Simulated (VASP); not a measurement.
A run of VASP 6.6.1:

Contents of INCAR:

```
SYSTEM = Pt
PREC = Accurate ; ENCUT = 520
EDIFF = 1E-6 ; ISMEAR = -1
SIGMA = 0.08 ; LREAL = .False.
LASPH = .True. ; NELM = 100
ALGO = Normal ; ISIF = 2
LWAVE = .False. ; LCHARG = .True.
GGA = PS ; LELF = .True.
LVHAR = .True. ; NBANDS = 17
```

File KPOINTS:

```
Automatic mesh
0
Gamma
  13 13 9
  0 0 0
```

The input POSCAR:

```
Pt
1.0
    1.9595399697      1.9595399697      0.0000000000
   -1.9595399697      1.9595399697      0.0000000000
    0.0000000000      0.0000000000      3.9190799394
Pt
2
Direct
    0.0000000000      0.0000000000      0.0000000000
    0.5000000000      0.5000000000      0.5000000000
```

Potentials or basis: VASP PAW PBE potentials, release 64 (Pt).

The run is started by

```console
$ cat potpaw_PBE.64/Pt/POTCAR > POTCAR
$ mpirun -np 1 vasp_std > vasp.out
```

Hardware: 1 thread of Intel(R) Xeon(R) 6975P-C (Granite Rapids) (shared host).

Q: How long does it take, and how much memory?

A: Run time: 21 s on 1 thread of Intel(R) Xeon(R) 6975P-C (Granite Rapids), on a shared host, peak memory 0.19 GiB. Counts: scf iterations 12, k points 140.
